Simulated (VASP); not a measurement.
# RbCl in VASP: further runs

Runs on RbCl. Level: LDA. Tasks: single point, relaxation of the atoms.

Program: VASP 6.6.1. These are calculated values, not measurements. Logs are shortened: lines on timing, memory, paths and dates and some standing lists are left out, and cuts for length are marked.

## 1. The cell of the first run

It takes space group R3m (No. 160, trigonal). The conventional cell has a = 4.509 Å, b = 4.509 Å, c = 11.045 Å, α = 90.00°, β = 90.00°, γ = 120.00°. Within 4.2 Å of Rb (site symmetry 3m) lie 6 Cl at 3.18 to 3.20 Å. Within 4.2 Å of Cl (site symmetry 3m) lie 6 Rb at 3.18 to 3.20 Å.

## 2. Single point, LDA (atom 1 moved by [-0.01, -0.01, -0.01] A)

Contents of INCAR:

```
SYSTEM = RbCl
  PREC = Accurate
  ENCUT = 500
  EDIFF = 1E-6
  ISMEAR = 0
  SIGMA = 0.01
  LREAL = .FALSE.
  LASPH = .TRUE.
  NELM = 120
  ALGO = Normal
  ISIF = 2
  LWAVE = .FALSE.
  LCHARG = .FALSE.
  GGA = CA
  NBANDS = 15
  GGA_COMPAT = .FALSE.
```

Contents of KPOINTS:

```
regular mesh
0
G
  6 6 6
  0 0 0
```

Contents of POSCAR:

```
RbCl
1.0
    0.0000000000      3.1885419031      3.1885419031
    3.1885419031      0.0000000000      3.1885419031
    3.1885419031      3.1885419031      0.0000000000
Rb Cl
1 1
Direct
   -0.0015681149     -0.0015681149     -0.0015681149
    0.5000000000      0.5000000000      0.5000000000
```

Potentials or basis: VASP PAW LDA potentials, release 64 (Rb_sv, Cl).

Command:

```
cat potpaw_LDA.64/Rb_sv/POTCAR potpaw_LDA.64/Cl/POTCAR > POTCAR
mpirun -np 1 vasp_std > vasp.out
```

OUTCAR:

```text
SYSTEM = RbCl
   PREC = Accurate
   ENCUT = 500
   EDIFF = 1E-6
   ISMEAR = 0
   LREAL = .FALSE.
   LASPH = .TRUE.
   NELM = 120
   ISIF = 2
   GGA = CA

 ion  position               nearest neighbor table
   1  0.998  0.998  0.998-   2 3.18   2 3.18   2 3.18   2 3.20   2 3.20   2 3.20
   2  0.500  0.500  0.500-   1 3.18   1 3.18   1 3.18   1 3.20   1 3.20   1 3.20

  LATTYP: Found a face centered cubic cell.
 ALAT       =     6.3770838062

  Lattice vectors:

 A1 = (   0.0000000000,   3.1885419031,   3.1885419031)
 A2 = (   3.1885419031,   0.0000000000,   3.1885419031)
 A3 = (   3.1885419031,   3.1885419031,   0.0000000000)

Analysis of symmetry for initial positions (statically):
=====================================================================
 Subroutine PRICEL returns:
 Original cell was already a primitive cell.

 Routine SETGRP: Setting up the symmetry group for a
 face centered cubic supercell.

 Subroutine GETGRP returns: Found  6 space group operations
 (whereof  6 operations were pure point group operations)
 out of a pool of 48 trial point group operations.

The static configuration has the point symmetry C_3v.

Analysis of symmetry for dynamics (positions and initial velocities):
=====================================================================
 Subroutine PRICEL returns:
 Original cell was already a primitive cell.

 Routine SETGRP: Setting up the symmetry group for a
 face centered cubic supercell.

 Subroutine GETGRP returns: Found  6 space group operations
 (whereof  6 operations were pure point group operations)
 out of a pool of 48 trial point group operations.

The dynamic configuration has the point symmetry C_3v.

 Subroutine INISYM returns: Found  6 space group operations
 (whereof  6 operations are pure point group operations),
 and found     1 'primitive' translations

----------------------------------------------------------------------------------------

                                     Primitive cell

  volume of cell :      64.8345

  direct lattice vectors                    reciprocal lattice vectors
     0.000000000  3.188541903  3.188541903    -0.156811488  0.156811488  0.156811488
     3.188541903  0.000000000  3.188541903     0.156811488 -0.156811488  0.156811488
     3.188541903  3.188541903  0.000000000     0.156811488  0.156811488 -0.156811488

  length of vectors
     4.509279204  4.509279204  4.509279204     0.271605464  0.271605464  0.271605464

  position of ions in fractional coordinates (direct lattice)
     0.998431885  0.998431885  0.998431885
     0.500000000  0.500000000  0.500000000

  ion indices of the primitive-cell ions
   primitive index   ion index
                 1           1
                 2           2

----------------------------------------------------------------------------------------

 KPOINTS: regular mesh

Automatic generation of k-mesh.
 Grid dimensions read from file:
 generate k-points for:    6    6    6

 Generating k-lattice:

  Cartesian coordinates                     Fractional coordinates (reciprocal lattice)
    -0.026135248  0.026135248  0.026135248     0.166666667  0.000000000  0.000000000
     0.026135248 -0.026135248  0.026135248     0.000000000  0.166666667  0.000000000
     0.026135248  0.026135248 -0.026135248     0.000000000  0.000000000  0.166666667

  Length of vectors
     0.045267577  0.045267577  0.045267577

  Shift w.r.t. Gamma in fractional coordinates (k-lattice)
     0.000000000  0.000000000  0.000000000

 Subroutine IBZKPT returns following result:
 ===========================================

 Found     32 irreducible k-points:

 Following reciprocal coordinates:
            Coordinates               Weight
  0.000000  0.000000  0.000000      1.000000
  0.166667  0.000000  0.000000      6.000000
  0.166667  0.166667  0.166667      2.000000
  0.333333  0.000000  0.000000      6.000000
  0.333333  0.333333  0.333333      2.000000
  0.500000  0.000000  0.000000      3.000000
[... 16 lines left out ...]
  0.500000  0.166667  0.500000      6.000000
 -0.333333  0.333333  0.000000      6.000000
 [... further k-points ...]
   k-points           NKPTS =     32   k-points in BZ     NKDIM =     32   number of bands    NBANDS=     15
   number of dos      NEDOS =    301   number of ions     NIONS =      2
   total plane-waves  NPLWV =  46656
   dimension x,y,z NGX =    36 NGY =   36 NGZ =   36
   dimension x,y,z NGXF=    72 NGYF=   72 NGZF=   72
   ions per type =               1   1
   NGX,Y,Z   is equivalent  to a cutoff of  13.27, 13.27, 13.27 a.u.
   NGXF,Y,Z  is equivalent  to a cutoff of  26.54, 26.54, 26.54 a.u.
 SYSTEM =  RbCl
   PREC   = accura    normal or accurate (medium, high low for compatibility)
   ISTART =      0    job   : 0-new  1-cont  2-samecut
   ICHARG =      2    charge: 1-file 2-atom 10-const
   ISPIN  =      1    spin polarized calculation?
   LNONCOLLINEAR =      F non collinear calculations
   LSORBIT =      F    spin-orbit coupling
   LASPH  =      T    aspherical Exc in radial PAW
   ENCUT  =  500.0 eV  36.75 Ry    6.06 a.u.   8.22  8.22  8.22*2*pi/ulx,y,z
   NELM   =    120;   NELMIN=  2; NELMDL= -5     # of ELM steps
   EDIFF  = 0.1E-05   stopping-criterion for ELM
   LREAL  =      F    real-space projection
   EDIFFG = 0.1E-04   stopping-criterion for IOM
   NSW    =      0    number of steps for IOM
   IBRION =     -1    ionic relax: 0-MD 1-quasi-New 2-CG
   NFREE  =      0    steps in history (QN), initial steepest desc. (CG)
   ISIF   =      2    stress and relaxation
   ISYM   =      2    0-nonsym 1-usesym 2-fastsym
   POTIM  = 0.5000    time-step for ionic-motion
   TEBEG  =    0.0;   TEEND  =   0.0 temperature during run
   PSTRESS=    0.0 pullay stress
   NELECT =      16.0000    total number of electrons
   NUPDOWN=      -1.0000    fix difference up-down
   EMIN   =  10.00;   EMAX   =-10.00  energy-range for DOS
   EFERMI =   0.00;   METHOD = LEGACY
   ISMEAR =     0;   SIGMA  =   0.01  broadening in eV -4-tet -1-fermi 0-gaus
   EFERMI_NEDOS =   21; number of points for ismear=-14 and -15
   IALGO  =     38    algorithm
   IMIX   =      4    mixing-type and parameters
     AMIX     =   0.40;   BMIX     =  1.00
     AMIX_MAG =   1.60;   BMIX_MAG =  1.00
  volume/ion in A,a.u.               =      32.42       218.76
  Fermi-wavevector in a.u.,A,eV,Ry     =   1.026863  1.940491 14.346644  1.054449
  Thomas-Fermi vector in A             =   2.160778
   LORBIT       =      0    0 simple, 1 ext, 2 COOP (PROOUT), +10 PAW based schemes
   GGA     = CA    functional components
   LHFCALC =     F    Hartree Fock is set to
   AEXX    =    0.0000 exact exchange contribution
   IVDW    =     0    specifies the selected vdW correction
   LEPSILON=     F    determine dielectric tensor
   LRPA    =     F    only Hartree local field effects (RPA)
 non-spin polarized calculation
 Gauss-broadening in eV      SIGMA  =   0.01
  energy-cutoff  :      500.00
  volume of cell :       64.83
 maximum number of plane-waves:      1676
 NGX is ok and might be reduce to    36
   NGX = 17   NGY = 17   NGZ = 17

 number of electron      15.9999998 magnetization

 Free energy of the ion-electron system (eV)
  ---------------------------------------------------
  ext. energy  EPLUGINS =         0.00000000
  ---------------------------------------------------
  free energy    TOTEN  =        -7.26717206 eV

  energy without entropy =       -7.26717206  energy(sigma->0) =       -7.26717206

 E-fermi :  -1.6950     XC(G=0):  -8.2921

 val. band max:       -1.7583183692   @ k =   0.0000   0.0000   0.0000
 cond. band min:       3.0976787532   @ k =   0.0000   0.0000   0.0000
 fundamental gap:      4.8559971224
 Fermi energy:        -1.6949568001

 k-point     1 :       0.0000    0.0000    0.0000
  band No.  band energies     occupation
      1     -25.3395      2.00000
      2     -13.7553      2.00000
      3      -9.4531      2.00000
      4      -9.4531      2.00000
      5      -9.4529      2.00000
      6      -1.7584      2.00000
      7      -1.7583      2.00000
      8      -1.7583      2.00000
      9       3.0977      0.00000
     10       5.9886      0.00000
     11       5.9886      0.00000
     12       5.9893      0.00000
     13       7.1050      0.00000
     14       7.1050      0.00000
     15      10.0899      0.00000

 k-point     2 :       0.1667    0.0000    0.0000
  band No.  band energies     occupation
      1     -25.3326      2.00000
      2     -13.7825      2.00000
      3      -9.4571      2.00000
      4      -9.4570      2.00000
      5      -9.4384      2.00000
      6      -2.0915      2.00000
      7      -1.8808      2.00000
      8      -1.8807      2.00000
      9       3.8039      0.00000
     10       5.7987      0.00000
     11       6.3732      0.00000
     12       6.3738      0.00000
     13       7.5875      0.00000
     14       7.5878      0.00000
     15      11.2913      0.00000

 k-point     3 :       0.1667    0.1667    0.1667
  band No.  band energies     occupation
      1     -25.3326      2.00000
      2     -13.7824      2.00000
      3      -9.4570      2.00000
      4      -9.4570      2.00000
      5      -9.4386      2.00000
      6      -2.0915      2.00000
      7      -1.8808      2.00000
      8      -1.8808      2.00000
      9       3.8039      0.00000
     10       5.7996      0.00000
     11       6.3735      0.00000
     12       6.3735      0.00000
     13       7.5872      0.00000
     14       7.5872      0.00000
     15      11.2914      0.00000
[... 343 lines left out ...]
 k-point    23 :       0.5000    0.1667    0.5000
  band No.  band energies     occupation
      1     -25.3060      2.00000
      2     -13.7392      2.00000
      3      -9.7520      2.00000
      4      -9.5737      2.00000
      5      -9.5626      2.00000
      6      -2.2060      2.00000
      7      -2.0183      2.00000
      8      -1.9428      2.00000
      9       4.4802      0.00000
     10       6.3519      0.00000
     11       7.9591      0.00000
     12       8.6403      0.00000
     13       8.8238      0.00000
     14       9.7004      0.00000
     15      10.3326      0.00000

 k-point    24 :      -0.3333    0.3333    0.0000
  band No.  band energies     occupation
      1     -25.3057      2.00000
      2     -13.7768      2.00000
      3      -9.7358      2.00000
      4      -9.5249      2.00000
      5      -9.4911      2.00000
      6      -2.4363      2.00000
      7      -2.1135      2.00000
      8      -2.0232      2.00000
      9       5.3758      0.00000
     10       6.4350      0.00000
     11       7.7932      0.00000
     12       8.1763      0.00000
     13       8.6916      0.00000
     14       9.8843      0.00000
     15      11.2082      0.00000

 [... further k-points ...]

------------------------ aborting loop because EDIFF is reached ----------------------------------------

  FORCE on cell =-STRESS in cart. coord.  units (eV):
  Direction    XX          YY          ZZ          XY          YZ          ZX
  --------------------------------------------------------------------------------------
  -------------------------------------------------------------------------------------
  Total        0.0188591      0.0188591      0.0188591     -0.0003067     -0.0003067     -0.0003067
  in kB        0.4660410      0.4660410      0.4660410     -0.0075798     -0.0075798     -0.0075798
  external PRESSURE =       0.4660410 kB  Pullay stress =       0.0000000 kB

 VOLUME and BASIS-vectors are now :
 -----------------------------------------------------------------------------
  energy-cutoff  :      500.00
  volume of cell :       64.83
      direct lattice vectors                 reciprocal lattice vectors
     0.000000000  3.188541903  3.188541903    -0.156811488  0.156811488  0.156811488
     3.188541903  0.000000000  3.188541903     0.156811488 -0.156811488  0.156811488
     3.188541903  3.188541903  0.000000000     0.156811488  0.156811488 -0.156811488

 POSITION                                       TOTAL-FORCE (eV/Angst)
 -----------------------------------------------------------------------------------
      6.36708      6.36708      6.36708         0.016299      0.016299      0.016299
      3.18854      3.18854      3.18854        -0.016299     -0.016299     -0.016299
 -----------------------------------------------------------------------------------
    total drift:                                0.000063      0.000063      0.000063

  FREE ENERGIE OF THE ION-ELECTRON SYSTEM (eV)
  ---------------------------------------------------
  free  energy   TOTEN  =        -7.2671720629 eV

  energy  without entropy=       -7.2671720629  energy(sigma->0) =       -7.26717206
```

It took 38 s on 1 thread of Intel Xeon Platinum 8375C at 2.90GHz (Ice Lake), shared host; peak memory 0.18 GiB.

Results:

```yaml
Free_energy: -7.2672 eV
Pressure: 0.0 GPa
Largest_force: 0.028 eV/Å
Band_gap_on_the_k_mesh: 4.86 eV, direct
```

Forces in eV/Å, atoms in the order of the input:
```
Rb   0.016  0.016  0.016
Cl  -0.016 -0.016 -0.016
```

Caveat: the cell differs from its parent crystal (atom 1 moved by [-0.01, -0.01, -0.01] A).

[end of part 1 of 2]
